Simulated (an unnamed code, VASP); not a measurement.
**ZnS in VASP and in the unnamed code**

File POSCAR:

```
ZnS
1.0
    0.0000000000      2.7375567091      2.7375567091
    2.7375567091      0.0000000000      2.7375567091
    2.7375567091      2.7375567091      0.0000000000
Zn S
1 1
Direct
    0.7500000000      0.7500000000      0.7500000000
    0.0000000000      0.0000000000      0.0000000000
```

File INCAR.step1:

```
ALGO = Normal ; EDIFF = 1E-5
ENCUT = 520 ; GGA = PE
ISIF = 2 ; ISMEAR = -1
LASPH = T ; LCHARG = F
LREAL = F ; LWAVE = T
NBANDS = 16 ; NELM = 80
PREC = Accurate ; SIGMA = 0.05
```

The input INCAR.step2:

```
AEXX = 0.2 ; AGGAC = 0.81
AGGAX = 0.72 ; ALDAC = 0.19
ALGO = Normal ; EDIFF = 1E-6
ENCUT = 520 ; GGA = B3
ISIF = 2 ; ISMEAR = -1
ISTART = 1 ; LASPH = T
LCHARG = F ; LHFCALC = T
LREAL = F ; LWAVE = F
NBANDS = 16 ; NELM = 80
PREC = Accurate ; PRECFOCK = Normal
SIGMA = 0.05
```

Contents of KPOINTS:

```
k-points
0
Gamma
  5 5 5
```

The input input.yaml:

```yaml
crystal:
  lattice:
    - [0.0, 2.7375567091, 2.7375567091]
    - [2.7375567091, 0.0, 2.7375567091]
    - [2.7375567091, 2.7375567091, 0.0]
  atoms:
    - { symbol: Zn, position: [0.75, 0.75, 0.75] }
    - { symbol: S, position: [0.0, 0.0, 0.0] }
hamiltonian:
  xc: b3lyp
  pseudopotentials: { kind: paw }
kpoints:
  mp_grid: { grid: [5, 5, 5] }
scf:
  occupations: { method: fermi_dirac, width: 0.05 }
output:
  forces: true
  stress: true
  eigenvalues: true
```

Alike in both runs: task single point; functional B3LYP; k mesh 5 × 5 × 5; occupations fermi-dirac, width 0.05 eV; no spin polarisation.

```csv
,VASP,unnamed code
version,VASP 6.6.1,unnamed code
potentials or method,"VASP PAW PBE potentials, release 64 (Zn, S)",unnamed-code PAW
plane-wave cutoff (eV),520,420
valence electrons in the cell,18,18
```

VASP gave:

| Quantity | Value |
| --- | --- |
| gap on the k mesh at the Fermi level (eV) | 3.46 |
| least direct gap on the mesh (eV) | 3.46 |
| pressure (GPa) | 0.5 |

**Question.** Which values does the unnamed code return?

**Answer.** gap on the k mesh at the Fermi level (eV): 3.42; least direct gap on the mesh (eV): 3.42; pressure (GPa): 0.8.

VASP's potentials were made for PBE, not for B3LYP.

Noted on the unnamed code's run: odd divisions of the mesh miss points on the zone boundary, where band edges often lie, so the gap on the mesh can be too wide.

Run times:

- unnamed code: 8.1 s of wall time on 2 threads of an Intel Xeon Platinum 8488C (Sapphire Rapids), started by `dft run input.yaml --threads 2 --pin off --max-ram 5632MiB --backend cpu --events-out ev --progress --plain --runs-dir out`.

Each run was timed once on a shared host, so it is rough. A time includes anything else that the run computed. The unnamed code was a development build.
